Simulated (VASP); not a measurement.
# TiH3Br (Pm-3m) in VASP: notebook

TiH3Br is run at these levels: PBE; tasks: relaxation of cell and atoms, single point.

Everything below comes from runs of VASP 6.6.1. Logs are shortened: lines on timing, memory, paths and dates and some standing lists are left out, and cuts for length are marked.

## Step 1: The cell of the first run

The structure is cubic, space group Pm-3m (No. 221). Conventional cell: a = 3.874 Å, b = 3.874 Å, c = 3.874 Å, α = 90.00°, β = 90.00°, γ = 90.00°. Within 2.6 Å of Ti (site symmetry m-3m) lie 6 H at 1.94 Å. Within 2.6 Å of H (site symmetry 4/mmm) lie 2 Ti at 1.94 Å. Within 3.6 Å of Br (site symmetry m-3m) lie 12 H at 2.74 Å and 8 Ti at 3.36 Å.

The cell was generated, and may not be a known phase.

## Step 2: Relaxation of cell and atoms, PBE, collinear spin

Input file INCAR:

```
PREC     = Accurate       # precision mode
ENCUT    = 500            # plane-wave cutoff, eV
EDIFF    = 1E-7           # SCF threshold, eV
ISMEAR   = 0              # smearing method
SIGMA    = 0.1            # smearing width, eV
LREAL    = False          # projectors in reciprocal space
LASPH    = True           # aspherical terms in the spheres
NELM     = 200            # most SCF steps
ALGO     = Normal         # electronic algorithm
ISIF     = 3              # what is computed and relaxed
LWAVE    = False          # write WAVECAR
LCHARG   = False          # write CHGCAR
ISPIN    = 2              # spin polarisation
MAGMOM   = 1 0 0 0 0      # initial moments
LORBIT   = 11             # projections on sites
LMAXMIX  = 4              # l up to which the mixer works
GGA      = PE             # functional
IBRION   = 2              # ionic algorithm
NSW      = 90             # ionic steps
EDIFFG   = -0.04          # ionic threshold
GGA_COMPAT= False        
NELMIN   = 4
```

Input file KPOINTS:

```
regular mesh
0
Gamma
  4 4 4
```

Input file POSCAR:

```
TiH3Br
1.0
    3.8741326400      0.0000000000      0.0000000000
    0.0000000000      3.8741326400      0.0000000000
    0.0000000000      0.0000000000      3.8741326400
Ti H Br
1 3 1
Direct
    0.0000000000      0.0000000000      0.0000000000
    0.0000000000      0.5000000000      0.0000000000
    0.0000000000      0.0000000000      0.5000000000
    0.5000000000      0.0000000000      0.0000000000
    0.5000000000      0.5000000000      0.5000000000
```

Potentials or basis: VASP PAW PBE potentials, release 64 (Ti_sv, H, Br).

Command:

```sh
$ cat potpaw_PBE.64/Ti_sv/POTCAR potpaw_PBE.64/H/POTCAR potpaw_PBE.64/Br/POTCAR > POTCAR
$ mpirun -np 1 vasp_std > vasp.out
```

OUTCAR:

```text
PREC = Accurate
   ENCUT = 500
   EDIFF = 1E-7
   ISMEAR = 0
   LREAL = False
   LASPH = True
   NELM = 200
   ISIF = 3
   ISPIN = 2
   LORBIT = 11
   GGA = PE
   IBRION = 2
   NSW = 90
   EDIFFG = -0.04
   NELMIN = 4

 ion  position               nearest neighbor table
   1  0.000  0.000  0.000-
   2  0.000  0.500  0.000-
   3  0.000  0.000  0.500-
   4  0.500  0.000  0.000-
   5  0.500  0.500  0.500-

  LATTYP: Found a simple cubic cell.
 ALAT       =     3.8741326400

  Lattice vectors:

 A1 = (   3.8741326400,   0.0000000000,   0.0000000000)
 A2 = (   0.0000000000,   3.8741326400,   0.0000000000)
 A3 = (   0.0000000000,   0.0000000000,   3.8741326400)

Analysis of symmetry for initial positions (statically):
=====================================================================
 Subroutine PRICEL returns:
 Original cell was already a primitive cell.

 Routine SETGRP: Setting up the symmetry group for a
 simple cubic supercell.

 Subroutine GETGRP returns: Found 48 space group operations
 (whereof 48 operations were pure point group operations)
 out of a pool of 48 trial point group operations.

The static configuration has the point symmetry O_h .

Analysis of symmetry for dynamics (positions and initial velocities):
=====================================================================
 Subroutine PRICEL returns:
 Original cell was already a primitive cell.

 Routine SETGRP: Setting up the symmetry group for a
 simple cubic supercell.

 Subroutine GETGRP returns: Found 48 space group operations
 (whereof 48 operations were pure point group operations)
 out of a pool of 48 trial point group operations.

The dynamic configuration has the point symmetry O_h .

Analysis of structural, dynamic, and magnetic symmetry:
=====================================================================
 Subroutine PRICEL returns:
 Original cell was already a primitive cell.

 Routine SETGRP: Setting up the symmetry group for a
 simple cubic supercell.

 Subroutine GETGRP returns: Found 48 space group operations
 (whereof 48 operations were pure point group operations)
 out of a pool of 48 trial point group operations.

The overall configuration has the point symmetry O_h .

 Subroutine INISYM returns: Found 48 space group operations
 (whereof 48 operations are pure point group operations),
 and found     1 'primitive' translations

----------------------------------------------------------------------------------------

                                     Primitive cell

  volume of cell :      58.1465

  direct lattice vectors                    reciprocal lattice vectors
     3.874132640  0.000000000  0.000000000     0.258122293  0.000000000  0.000000000
     0.000000000  3.874132640  0.000000000     0.000000000  0.258122293  0.000000000
     0.000000000  0.000000000  3.874132640     0.000000000  0.000000000  0.258122293

  length of vectors
     3.874132640  3.874132640  3.874132640     0.258122293  0.258122293  0.258122293

  position of ions in fractional coordinates (direct lattice)
     0.000000000  0.000000000  0.000000000
     0.000000000  0.500000000  0.000000000
     0.000000000  0.000000000  0.500000000
     0.500000000  0.000000000  0.000000000
     0.500000000  0.500000000  0.500000000

  ion indices of the primitive-cell ions
   primitive index   ion index
                 1           1
                 2           2
                 3           3
                 4           4
                 5           5

----------------------------------------------------------------------------------------

 KPOINTS: regular mesh

Automatic generation of k-mesh.
 Grid dimensions read from file:
 generate k-points for:    4    4    4

 Generating k-lattice:

  Cartesian coordinates                     Fractional coordinates (reciprocal lattice)
     0.064530573  0.000000000  0.000000000     0.250000000  0.000000000  0.000000000
     0.000000000  0.064530573  0.000000000     0.000000000  0.250000000  0.000000000
     0.000000000  0.000000000  0.064530573     0.000000000  0.000000000  0.250000000

  Length of vectors
     0.064530573  0.064530573  0.064530573

  Shift w.r.t. Gamma in fractional coordinates (k-lattice)
     0.000000000  0.000000000  0.000000000

 Subroutine IBZKPT returns following result:
 ===========================================

 Found     10 irreducible k-points:

 Following reciprocal coordinates:
            Coordinates               Weight
  0.000000  0.000000  0.000000      1.000000
  0.250000  0.000000  0.000000      6.000000
  0.500000  0.000000  0.000000      3.000000
  0.250000  0.250000  0.000000     12.000000
  0.500000  0.250000  0.000000     12.000000
  0.500000  0.500000  0.000000      3.000000
  0.250000  0.250000  0.250000      8.000000
  0.500000  0.250000  0.250000     12.000000
  0.500000  0.500000  0.250000      6.000000
  0.500000  0.500000  0.500000      1.000000
   k-points           NKPTS =     10   k-points in BZ     NKDIM =     10   number of bands    NBANDS=     16
   number of dos      NEDOS =    301   number of ions     NIONS =      5
   total plane-waves  NPLWV =  21952
   dimension x,y,z NGX =    28 NGY =   28 NGZ =   28
   dimension x,y,z NGXF=    56 NGYF=   56 NGZF=   56
   ions per type =               1   3   1
   NGX,Y,Z   is equivalent  to a cutoff of  12.02, 12.02, 12.02 a.u.
   NGXF,Y,Z  is equivalent  to a cutoff of  24.03, 24.03, 24.03 a.u.
 SYSTEM =  unknown system
   PREC   = accura    normal or accurate (medium, high low for compatibility)
   ISTART =      0    job   : 0-new  1-cont  2-samecut
   ICHARG =      2    charge: 1-file 2-atom 10-const
   ISPIN  =      2    spin polarized calculation?
   LNONCOLLINEAR =      F non collinear calculations
   LSORBIT =      F    spin-orbit coupling
   LASPH  =      T    aspherical Exc in radial PAW
   ENCUT  =  500.0 eV  36.75 Ry    6.06 a.u.   7.06  7.06  7.06*2*pi/ulx,y,z
   NELM   =    200;   NELMIN=  4; NELMDL= -5     # of ELM steps
   EDIFF  = 0.1E-06   stopping-criterion for ELM
   LREAL  =      F    real-space projection
   EDIFFG = -.4E-01   stopping-criterion for IOM
   NSW    =     90    number of steps for IOM
   IBRION =      2    ionic relax: 0-MD 1-quasi-New 2-CG
   NFREE  =      1    steps in history (QN), initial steepest desc. (CG)
   ISIF   =      3    stress and relaxation
   ISYM   =      2    0-nonsym 1-usesym 2-fastsym
   POTIM  = 0.5000    time-step for ionic-motion
   TEBEG  =    0.0;   TEEND  =   0.0 temperature during run
   PSTRESS=    0.0 pullay stress
   NELECT =      22.0000    total number of electrons
   NUPDOWN=      -1.0000    fix difference up-down
   EMIN   =  10.00;   EMAX   =-10.00  energy-range for DOS
   EFERMI =   0.00;   METHOD = LEGACY
   ISMEAR =     0;   SIGMA  =   0.10  broadening in eV -4-tet -1-fermi 0-gaus
   EFERMI_NEDOS =   21; number of points for ismear=-14 and -15
   IALGO  =     38    algorithm
   IMIX   =      4    mixing-type and parameters
     AMIX     =   0.40;   BMIX     =  1.00
     AMIX_MAG =   1.60;   BMIX_MAG =  1.00
  volume/ion in A,a.u.               =      11.63        78.48
  Fermi-wavevector in a.u.,A,eV,Ry     =   1.184062  2.237553 19.075418  1.402004
  Thomas-Fermi vector in A             =   2.320284
   LORBIT       =     11    0 simple, 1 ext, 2 COOP (PROOUT), +10 PAW based schemes
   GGA     = PE    functional components
   LHFCALC =     F    Hartree Fock is set to
   AEXX    =    0.0000 exact exchange contribution
   IVDW    =     0    specifies the selected vdW correction
   LEPSILON=     F    determine dielectric tensor
   LRPA    =     F    only Hartree local field effects (RPA)
 conjugate gradient relaxation of ions
 spin polarized calculation
 Gauss-broadening in eV      SIGMA  =   0.10
  energy-cutoff  :      500.00
  volume of cell :       58.15
 maximum number of plane-waves:      1498
   NGX = 15   NGY = 15   NGZ = 15

--------------------------------------- Ionic step        1  -------------------------------------------

 number of electron      22.0000010 magnetization       0.0102332

 number of electron      22.0000011 magnetization      -0.0555495

 Free energy of the ion-electron system (eV)
  ---------------------------------------------------
  ext. energy  EPLUGINS =         0.00000000
  ---------------------------------------------------
  free energy    TOTEN  =       -18.68489478 eV

  energy without entropy =      -18.67520027  energy(sigma->0) =      -18.68004753

 E-fermi :   3.6816     XC(G=0):  -9.8616

 val. band max:        3.4894141707   @ k =   0.5000   0.5000   0.0000
 cond. band min:       3.6926089030   @ k =   0.5000   0.5000   0.0000
 fundamental gap:      0.2031947323
 Fermi energy:         3.6815936433

 spin component 1

 k-point     1 :       0.0000    0.0000    0.0000
  band No.  band energies     occupation
      1     -54.7021      1.00000
      2     -30.8704      1.00000
      3     -30.8704      1.00000
      4     -30.8704      1.00000
      5     -11.6916      1.00000
      6      -1.4521      1.00000
[... 8 lines left out ...]
     15       8.5633      0.00000
     16       8.5633      0.00000
[... 439 lines left out ...]
  energy  without entropy=      -18.7562276113  energy(sigma->0) =      -18.76070923

--------------------------------------- Ionic step        3  -------------------------------------------

 number of electron      21.9999988 magnetization      -0.0017675

 Free energy of the ion-electron system (eV)
  ---------------------------------------------------
  ext. energy  EPLUGINS =         0.00000000
  ---------------------------------------------------
  free energy    TOTEN  =       -18.77848917 eV

  energy without entropy =      -18.77070671  energy(sigma->0) =      -18.77459794

 E-fermi :   4.6322     XC(G=0): -10.2628

 val. band max:        4.3471654527   @ k =   0.5000   0.5000   0.0000
 cond. band min:       4.6453060804   @ k =   0.5000   0.5000   0.0000
 fundamental gap:      0.2981406276
 Fermi energy:         4.6321821718

 spin component 1

 k-point     1 :       0.0000    0.0000    0.0000
  band No.  band energies     occupation
      1     -53.6756      1.00000
      2     -29.8565      1.00000
      3     -29.8565      1.00000
      4     -29.8565      1.00000
      5     -11.2654      1.00000
      6      -0.6870      1.00000
[... 8 lines left out ...]
     15       9.9059      0.00000
     16       9.9059      0.00000
[... 394 lines left out ...]
  FREE ENERGIE OF THE ION-ELECTRON SYSTEM (eV)
  ---------------------------------------------------
  free  energy   TOTEN  =       -18.7784891661 eV

  energy  without entropy=      -18.7707067053  energy(sigma->0) =      -18.77459794

 reached required accuracy - stopping structural energy minimisation

 total charge

# of ion       s       p       d       tot
------------------------------------------
    1        2.178   6.123   1.720  10.021
    2        0.552   0.007   0.000   0.559
    3        0.552   0.007   0.000   0.559
    4        0.552   0.007   0.000   0.559
    5        1.652   3.090   0.033   4.775
--------------------------------------------------
tot          5.486   9.236   1.753  16.474

 magnetization (x)

# of ion       s       p       d       tot
------------------------------------------
    1       -0.000   0.000  -0.002  -0.002
    2        0.000  -0.000   0.000   0.000
    3        0.000  -0.000   0.000   0.000
    4        0.000  -0.000   0.000   0.000
    5        0.000   0.000  -0.000   0.000
--------------------------------------------------
tot          0.000   0.000  -0.002  -0.001
```

It took 97 s on 1 thread of Intel Xeon 8481C, shared host; peak memory 0.18 GiB.

Results:

| Quantity | Value |
| --- | --- |
| Free energy | -18.7785 eV |
| Relaxed volume | 10.63 Å³/atom |
| Relaxed cell | a = 3.760 Å, b = 3.760 Å, c = 3.760 Å, α = 90.00°, β = 90.00°, γ = 90.00° |
| Space group after relaxing (to 0.1 Å) | Pm-3m (No. 221) |
| Energy gained by relaxing | 18.7 meV/atom |
| Ionic steps | 3 |
| Pressure after relaxing | -0.1 GPa |
| Band gap on the k mesh | zero (filled and empty bands overlap) |
| Net moment | 0.00 μB per cell |
| Valence electrons inside the program's atomic spheres | Ti 10.02; H 0.56; Br 4.78 |

Step by step:
```csv
step,energy change (eV),largest force (eV/Å),pressure (GPa),volume (Å³)
1,0.0000,0.0000,-5.46,58.15
2,-0.0803,0.0000,-2.26,54.88
3,-0.0936,0.0000,-0.14,53.14
```

Final structure:
```cif
data_structure
_symmetry_space_group_name_H-M 'P 1'
_symmetry_Int_Tables_number 1
_cell_length_a 3.7596
_cell_length_b 3.7596
_cell_length_c 3.7596
_cell_angle_alpha 90.000
_cell_angle_beta 90.000
_cell_angle_gamma 90.000
_cell_volume 53.14
loop_
_atom_site_label
_atom_site_type_symbol
_atom_site_fract_x
_atom_site_fract_y
_atom_site_fract_z
_atom_site_occupancy
Ti1 Ti 0.00000 0.00000 0.00000 1
H1 H 0.00000 0.50000 0.00000 1
H2 H 0.00000 0.00000 0.50000 1
H3 H 0.50000 0.00000 0.00000 1
Br1 Br 0.50000 0.50000 0.50000 1
```

Caveat: the k points lie up to 0.42 Å⁻¹ apart in the final cell.

## Step 3: Single point, PBE, collinear spin

Input file INCAR:

```
SYSTEM = TiH3Br
PREC     = Accurate       ! precision mode
ENCUT    = 500            ! plane-wave cutoff, eV
EDIFF    = 1E-6           ! SCF threshold, eV
ISMEAR   = 0              ! smearing method
SIGMA    = 0.1            ! smearing width, eV
LREAL    = .False.        ! projectors in reciprocal space
LASPH    = .True.         ! aspherical terms in the spheres
NELM     = 200            ! most SCF steps
ALGO     = Normal         ! electronic algorithm
ISIF     = 2              ! what is computed and relaxed
LWAVE    = .False.        ! write WAVECAR
LCHARG   = .False.        ! write CHGCAR
ISPIN    = 2              ! spin polarisation
MAGMOM   = 1 0 0 0 0      ! initial moments
LORBIT   = 11             ! projections on sites
LMAXMIX  = 4              ! l up to which the mixer works
GGA      = PE             ! functional
NBANDS   = 23             ! bands
GGA_COMPAT= .False.
```

Input file KPOINTS:

```
Automatic mesh
0
Gamma
  4 4 4
  0 0 0
```

POSCAR is that of step 2.

Potentials or basis: VASP PAW PBE potentials, release 64 (Ti_sv, H, Br).

Command:

```sh
$ cat potpaw_PBE.64/Ti_sv/POTCAR potpaw_PBE.64/H/POTCAR potpaw_PBE.64/Br/POTCAR > POTCAR
$ mpirun -np 1 vasp_std > vasp.out
```

It took 69 s on 1 thread of Intel Xeon 8481C, shared host; peak memory 0.18 GiB.

It converged, with:

| Quantity | Value |
| --- | --- |
| Free energy | -18.6849 eV |
| Pressure | -5.4 GPa |
| Net moment | -0.05 μB per cell |
| Site moments | Ti -0.07; H +0.00; Br +0.01 μB |
| Valence electrons inside the program's atomic spheres | Ti 9.94; H 0.54; Br 4.76 |

Levels at points of the mesh, in eV from the Fermi level:
Spin up:
```csv
k point,band 9,band 10,band 11,band 12,band 13,band 14
"(0.00, 0.00, 0.00)",-2.62,-2.62,-2.62,0.49,0.49,0.49
"(0.50, 0.00, 0.00)",-2.62,-2.62,-0.67,0.55,0.82,0.82
"(0.50, 0.50, 0.00)",-2.04,-0.19,0.09,0.09,0.10,0.10
"(0.50, 0.50, 0.50)",-2.85,-2.85,-2.85,0.38,0.38,0.99
```
Spin down:
```tsv
k point	band 9	band 10	band 11	band 12	band 13	band 14
(0.00, 0.00, 0.00)	-2.61	-2.61	-2.61	0.40	0.40	0.40
(0.50, 0.00, 0.00)	-2.62	-2.62	-0.68	0.45	0.75	0.75
(0.50, 0.50, 0.00)	-2.02	-0.27	0.01	0.01	0.11	0.11
(0.50, 0.50, 0.50)	-2.85	-2.85	-2.85	0.33	0.33	0.92
```

Caveat: the k points lie up to 0.41 Å⁻¹ apart.

(Part 1 of 2 ends here.)

The gap in the log of VASP goes by the Fermi energy; the results here count the filled bands.